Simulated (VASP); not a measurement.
# Li2H3 (Immm) in VASP: single point with PBE

Aim: the single point of Li2H3 with PBE.

All numbers are computed with VASP 6.6.1; they aren't measurements. Logs are shortened: lines on timing, memory, paths and dates and some standing lists are left out, and cuts for length are marked.

## (1) The cell of the first run

The structure is orthorhombic, space group Immm (No. 71). Conventional cell: a = 2.863 Å, b = 4.953 Å, c = 5.006 Å, α = 90.00°, β = 90.00°, γ = 90.00°. Within 2.6 Å of Li (site symmetry mm2) lie 8 H at 1.91 to 2.12 Å and 2 Li at 2.47 to 2.53 Å. Within 2.5 Å of H (site symmetry mmm) lie 4 Li at 1.91 Å and 4 H at 2.09 Å. H (site symmetry m2m) has 3 H at 1.90 to 2.09 Å and 6 Li at 1.98 to 2.12 Å within 2.5 Å.

The cell was generated, and may not be a known phase.

## (2) Single point, PBE

File INCAR:

```
SYSTEM = Li2H3
  PREC = Accurate
  ENCUT = 750
  EDIFF = 1E-6
  ISMEAR = 0
  SIGMA = 0.1
  LREAL = .FALSE.
  LASPH = .TRUE.
  NELM = 120
  ALGO = Normal
  ISIF = 2
  LWAVE = .FALSE.
  LCHARG = .TRUE.
  GGA = PE
  LELF = .TRUE.
  LVHAR = .TRUE.
  NBANDS = 12
  GGA_COMPAT = .FALSE.
```

File KPOINTS:

```
Automatic mesh
0
G
  6 6 6
  0 0 0
```

File POSCAR:

```
Li2H3
1.0
   -1.4315276640      2.4765872164      2.5029323389
    1.4315276640     -2.4765872164      2.5029323389
    1.4315276640      2.4765872164     -2.5029323389
Li H
2 3
Direct
    0.7470828856      0.2470828856      0.5000000000
    0.2529171144      0.7529171144      0.5000000000
    0.0000000000      0.0000000000      0.0000000000
    0.6920203336      0.5000000000      0.1920203336
    0.3079796664      0.5000000000      0.8079796664
```

Potentials or basis: VASP PAW PBE potentials, release 64 (Li_sv, H).

Command:

```
cat potpaw_PBE.64/Li_sv/POTCAR potpaw_PBE.64/H/POTCAR > POTCAR
mpirun -np 1 vasp_std > vasp.out
```

OUTCAR:

```text
SYSTEM = Li2H3
   PREC = Accurate
   ENCUT = 750
   EDIFF = 1E-6
   ISMEAR = 0
   LREAL = .FALSE.
   LASPH = .TRUE.
   NELM = 120
   ISIF = 2
   GGA = PE

 ion  position               nearest neighbor table
   1  0.747  0.247  0.500-   2 2.47   2 2.53
   2  0.253  0.753  0.500-   1 2.47   1 2.53
   3  0.000  0.000  0.000-
   4  0.692  0.500  0.192-
   5  0.308  0.500  0.808-

  LATTYP: Found a body centered orthorhombic cell.
 ALAT       =     2.8630553280
 B/A-ratio  =     1.7300309863
 C/A-ratio  =     1.7484344884

  Lattice vectors:

 A1 = (  -1.4315276640,   2.4765872164,   2.5029323389)
 A2 = (   1.4315276640,  -2.4765872164,   2.5029323389)
 A3 = (   1.4315276640,   2.4765872164,  -2.5029323389)

Analysis of symmetry for initial positions (statically):
=====================================================================
 Subroutine PRICEL returns:
 Original cell was already a primitive cell.

 Routine SETGRP: Setting up the symmetry group for a
 body centered orthorhombic supercell.

 Subroutine GETGRP returns: Found  8 space group operations
 (whereof  8 operations were pure point group operations)
 out of a pool of  8 trial point group operations.

The static configuration has the point symmetry D_2h.

Analysis of symmetry for dynamics (positions and initial velocities):
=====================================================================
 Subroutine PRICEL returns:
 Original cell was already a primitive cell.

 Routine SETGRP: Setting up the symmetry group for a
 body centered orthorhombic supercell.

 Subroutine GETGRP returns: Found  8 space group operations
 (whereof  8 operations were pure point group operations)
 out of a pool of  8 trial point group operations.

The dynamic configuration has the point symmetry D_2h.

 Subroutine INISYM returns: Found  8 space group operations
 (whereof  8 operations are pure point group operations),
 and found     1 'primitive' translations

----------------------------------------------------------------------------------------

                                     Primitive cell

  volume of cell :      35.4946

  direct lattice vectors                    reciprocal lattice vectors
    -1.431527664  2.476587216  2.502932339     0.000000000  0.201890730  0.199765688
     1.431527664 -2.476587216  2.502932339     0.349277218  0.000000000  0.199765688
     1.431527664  2.476587216 -2.502932339     0.349277218  0.201890730  0.000000000

  length of vectors
     3.800976978  3.800976978  3.800976978     0.284017951  0.402369115  0.403428360

  position of ions in fractional coordinates (direct lattice)
     0.747082886  0.247082886  0.500000000
     0.252917114  0.752917114  0.500000000
     0.000000000  0.000000000  0.000000000
     0.692020334  0.500000000  0.192020334
     0.307979666  0.500000000  0.807979666

  ion indices of the primitive-cell ions
   primitive index   ion index
                 1           1
                 2           2
                 3           3
                 4           4
                 5           5

----------------------------------------------------------------------------------------

 KPOINTS: Automatic mesh

Automatic generation of k-mesh.
 Grid dimensions read from file:
 generate k-points for:    6    6    6

 Generating k-lattice:

  Cartesian coordinates                     Fractional coordinates (reciprocal lattice)
     0.000000000  0.033648455  0.033294281     0.166666667  0.000000000  0.000000000
     0.058212870  0.000000000  0.033294281     0.000000000  0.166666667  0.000000000
     0.058212870  0.033648455  0.000000000     0.000000000  0.000000000  0.166666667

  Length of vectors
     0.047336325  0.067061519  0.067238060

  Shift w.r.t. Gamma in fractional coordinates (k-lattice)
     0.000000000  0.000000000  0.000000000

 Subroutine IBZKPT returns following result:
 ===========================================

 Found     46 irreducible k-points:

 Following reciprocal coordinates:
            Coordinates               Weight
  0.000000  0.000000  0.000000      1.000000
  0.166667 -0.000000  0.000000      4.000000
  0.333333  0.000000 -0.000000      4.000000
  0.500000  0.000000  0.000000      2.000000
 -0.000000  0.166667  0.000000      4.000000
  0.166667  0.166667  0.000000      8.000000
[... 16 lines left out ...]
 -0.166667  0.166667  0.166667      2.000000
  0.166667  0.333333  0.166667      4.000000
 [... further k-points ...]
   k-points           NKPTS =     46   k-points in BZ     NKDIM =     46   number of bands    NBANDS=     12
   number of dos      NEDOS =    301   number of ions     NIONS =      5
   total plane-waves  NPLWV =  46656
   dimension x,y,z NGX =    36 NGY =   36 NGZ =   36
   dimension x,y,z NGXF=    72 NGYF=   72 NGZF=   72
   ions per type =               2   3
   NGX,Y,Z   is equivalent  to a cutoff of  15.75, 15.75, 15.75 a.u.
   NGXF,Y,Z  is equivalent  to a cutoff of  31.49, 31.49, 31.49 a.u.
 SYSTEM =  Li2H3
   PREC   = accura    normal or accurate (medium, high low for compatibility)
   ISTART =      0    job   : 0-new  1-cont  2-samecut
   ICHARG =      2    charge: 1-file 2-atom 10-const
   ISPIN  =      1    spin polarized calculation?
   LNONCOLLINEAR =      F non collinear calculations
   LSORBIT =      F    spin-orbit coupling
   LASPH  =      T    aspherical Exc in radial PAW
   ENCUT  =  750.0 eV  55.12 Ry    7.42 a.u.   8.49  8.49  8.49*2*pi/ulx,y,z
   NELM   =    120;   NELMIN=  2; NELMDL= -5     # of ELM steps
   EDIFF  = 0.1E-05   stopping-criterion for ELM
   LREAL  =      F    real-space projection
   EDIFFG = 0.1E-04   stopping-criterion for IOM
   NSW    =      0    number of steps for IOM
   IBRION =     -1    ionic relax: 0-MD 1-quasi-New 2-CG
   NFREE  =      0    steps in history (QN), initial steepest desc. (CG)
   ISIF   =      2    stress and relaxation
   ISYM   =      2    0-nonsym 1-usesym 2-fastsym
   POTIM  = 0.5000    time-step for ionic-motion
   TEBEG  =    0.0;   TEEND  =   0.0 temperature during run
   PSTRESS=    0.0 pullay stress
   NELECT =       9.0000    total number of electrons
   NUPDOWN=      -1.0000    fix difference up-down
   EMIN   =  10.00;   EMAX   =-10.00  energy-range for DOS
   EFERMI =   0.00;   METHOD = LEGACY
   ISMEAR =     0;   SIGMA  =   0.10  broadening in eV -4-tet -1-fermi 0-gaus
   EFERMI_NEDOS =   21; number of points for ismear=-14 and -15
   IALGO  =     38    algorithm
   IMIX   =      4    mixing-type and parameters
     AMIX     =   0.40;   BMIX     =  1.00
     AMIX_MAG =   1.60;   BMIX_MAG =  1.00
  volume/ion in A,a.u.               =       7.10        47.91
  Fermi-wavevector in a.u.,A,eV,Ry     =   1.036179  1.958095 14.608129  1.073667
  Thomas-Fermi vector in A             =   2.170558
   LORBIT       =      0    0 simple, 1 ext, 2 COOP (PROOUT), +10 PAW based schemes
   GGA     = PE    functional components
   LHFCALC =     F    Hartree Fock is set to
   AEXX    =    0.0000 exact exchange contribution
   IVDW    =     0    specifies the selected vdW correction
   LEPSILON=     F    determine dielectric tensor
   LRPA    =     F    only Hartree local field effects (RPA)
 non-spin polarized calculation
 Gauss-broadening in eV      SIGMA  =   0.10
  energy-cutoff  :      750.00
  volume of cell :       35.49
 maximum number of plane-waves:      1680
 NGX is ok and might be reduce to    36

 number of electron       8.9999999 magnetization

 Free energy of the ion-electron system (eV)
  ---------------------------------------------------
  ext. energy  EPLUGINS =         0.00000000
  ---------------------------------------------------
  free energy    TOTEN  =       -13.57812501 eV

  energy without entropy =      -13.57658835  energy(sigma->0) =      -13.57735668

 E-fermi :   1.0416     XC(G=0):  -8.7803

 val. band max:        1.0341384637   @ k =  -0.3333  -0.1667   0.1667
 cond. band min:       1.1649805077   @ k =  -0.1667   0.1667   0.1667
 fundamental gap:      0.1308420440
 Fermi energy:         1.0416016637

 k-point     1 :       0.0000    0.0000    0.0000
  band No.  band energies     occupation
      1     -44.3221      2.00000
      2     -44.2428      2.00000
      3      -6.4759      2.00000
      4       0.8324      1.99691
      5       0.9295      1.88712
      6       5.6176      0.00000
      7      10.6941      0.00000
      8      10.7635      0.00000
      9      14.8778      0.00000
     10      15.2991      0.00000
     11      15.3238      0.00000
     12      15.4748      0.00000

 k-point     2 :       0.1667   -0.0000    0.0000
  band No.  band energies     occupation
      1     -44.3165      2.00000
      2     -44.2478      2.00000
      3      -6.2481      2.00000
      4      -0.9206      2.00000
      5       2.1147      0.00000
      6       6.0810      0.00000
      7      10.7196      0.00000
      8      11.4720      0.00000
      9      12.5463      0.00000
     10      14.2787      0.00000
     11      14.5430      0.00000
     12      14.6897      0.00000

 k-point     3 :       0.3333    0.0000   -0.0000
  band No.  band energies     occupation
      1     -44.3015      2.00000
      2     -44.2617      2.00000
      3      -5.5634      2.00000
      4      -2.8003      2.00000
      5       2.9092      0.00000
      6       6.8706      0.00000
      7       9.6825      0.00000
      8      10.8081      0.00000
      9      12.7479      0.00000
     10      13.5156      0.00000
     11      13.6557      0.00000
     12      15.2452      0.00000
[... 286 lines left out ...]
 k-point    23 :      -0.1667    0.1667    0.1667
  band No.  band energies     occupation
      1     -44.3033      2.00000
      2     -44.2395      2.00000
      3      -5.1756      2.00000
      4       1.1650      0.08101
      5       1.4627      0.00000
      6       5.9702      0.00000
      7       7.2605      0.00000
      8       7.6105      0.00000
      9       8.5990      0.00000
     10       9.0830      0.00000
     11      16.3216      0.00000
     12      16.9595      0.00000

 k-point    24 :       0.1667    0.3333    0.1667
  band No.  band energies     occupation
      1     -44.2696      2.00000
      2     -44.2651      2.00000
      3      -2.7779      2.00000
      4      -1.9464      2.00000
      5       0.0792      2.00000
      6       4.7176      0.00000
      7       8.7290      0.00000
      8       8.8094      0.00000
      9      10.7798      0.00000
     10      11.0577      0.00000
     11      13.5275      0.00000
     12      14.7154      0.00000

 [... further k-points ...]

------------------------ aborting loop because EDIFF is reached ----------------------------------------

  FORCE on cell =-STRESS in cart. coord.  units (eV):
  Direction    XX          YY          ZZ          XY          YZ          ZX
  --------------------------------------------------------------------------------------
  -------------------------------------------------------------------------------------
  Total       -0.0263121     -0.0678564     -0.0331407     -0.0000000      0.0000000      0.0000000
  in kB       -1.1876920     -3.0629430     -1.4959245     -0.0000000      0.0000000      0.0000000
  external PRESSURE =      -1.9155199 kB  Pullay stress =       0.0000000 kB

 VOLUME and BASIS-vectors are now :
 -----------------------------------------------------------------------------
  energy-cutoff  :      750.00
  volume of cell :       35.49
      direct lattice vectors                 reciprocal lattice vectors
    -1.431527664  2.476587216  2.502932339     0.000000000  0.201890730  0.199765688
     1.431527664 -2.476587216  2.502932339     0.349277218  0.000000000  0.199765688
     1.431527664  2.476587216 -2.502932339     0.349277218  0.201890730  0.000000000

 POSITION                                       TOTAL-FORCE (eV/Angst)
 -----------------------------------------------------------------------------------
     -0.00000      2.47659      1.23686         0.000000      0.000000      0.007573
      1.43153     -0.00000      1.26607        -0.000000     -0.000000     -0.007573
      0.00000      0.00000      0.00000         0.000000     -0.000000     -0.000000
      0.00000      0.95111      2.50293         0.000000      0.004007     -0.000000
      1.43153      1.52548      0.00000         0.000000     -0.004007     -0.000000
 -----------------------------------------------------------------------------------
    total drift:                                0.000000      0.000000     -0.000000

  FREE ENERGIE OF THE ION-ELECTRON SYSTEM (eV)
  ---------------------------------------------------
  free  energy   TOTEN  =       -13.5781250070 eV

  energy  without entropy=      -13.5765883469  energy(sigma->0) =      -13.57735668
```

Run time: 26 s. Hardware: 1 thread of Intel Xeon 8481C, shared host; peak memory 0.2 GiB.

Results:

- Free energy: -13.5781 eV
- Pressure: -0.2 GPa
- Largest force: 0.008 eV/Å
- Band gap on the k mesh: zero (an odd number of electrons rules out a gap without spin polarisation)

Forces in eV/Å, atoms in the order of the input:
```
Li   0.000  0.000  0.008
Li   0.000  0.000 -0.008
H    0.000  0.000  0.000
H    0.000  0.004  0.000
H    0.000 -0.004  0.000
```

Levels at points of the mesh, in eV from the Fermi level:
```csv
k point,band 2,band 3,band 4,band 5,band 6,band 7,band 8,band 9
"(0.00, 0.00, 0.00)",-45.28,-7.52,-0.21,-0.11,4.58,9.65,9.72,13.84
"(0.50, 0.00, 0.00)",-45.32,-5.62,-5.26,2.22,6.68,7.13,9.46,12.19
"(0.00, 0.50, 0.00)",-45.31,-4.02,-3.03,-0.26,5.30,5.54,5.78,9.19
"(0.50, 0.50, 0.00)",-45.28,-4.65,-1.25,-1.12,3.69,4.31,9.06,10.07
"(0.50, 0.50, 0.50)",-45.31,-5.46,-3.72,-1.74,2.76,9.36,11.00,13.29
```

Caveat: the k points lie up to 0.42 Å⁻¹ apart, too coarse for converged energies and pressures of a metal; an odd number of electrons without spin polarisation forces a metal; a magnetic or distorted state may lie lower.

The gap in the log of VASP goes by the Fermi energy; the results here count the filled bands.